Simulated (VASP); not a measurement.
A run of VASP 6.6.1:

Contents of INCAR:

```
ALGO = Normal
EDIFF = 1E-6
ENCUT = 520
GGA = PS
ISIF = 2
ISMEAR = -1
LASPH = True
LCHARG = True
LELF = True
LREAL = False
LVHAR = True
LWAVE = False
NBANDS = 18
NELM = 80
PREC = Accurate
SIGMA = 0.05
```

Contents of KPOINTS:

```
k-points
0
Gamma
  10 10 10
```

POSCAR

```
ZnAg
1.0
    3.1560000000      0.0000000000      0.0000000000
    0.0000000000      3.1560000000      0.0000000000
    0.0000000000      0.0000000000      3.1560000000
Zn Ag
1 1
Direct
    0.4400000000      0.4400000000      0.4400000000
    0.0600000000      0.0600000000      0.0600000000
```

Potentials or basis: VASP PAW PBE potentials, release 64 (Zn, Ag).

Command:

```console
$ cat potpaw_PBE.64/Zn/POTCAR potpaw_PBE.64/Ag/POTCAR > POTCAR
$ mpirun -np 1 vasp_std > vasp.out
```

Hardware: 1 thread of Intel(R) Xeon(R) 6975P-C (Granite Rapids), with other jobs on the host.

Question: How long does it take, and how much memory?

Answer: Wall time 14 s on 1 thread of Intel(R) Xeon(R) 6975P-C (Granite Rapids) (shared host), peak memory 0.19 GiB. Counts: scf iterations 12, k points 116.
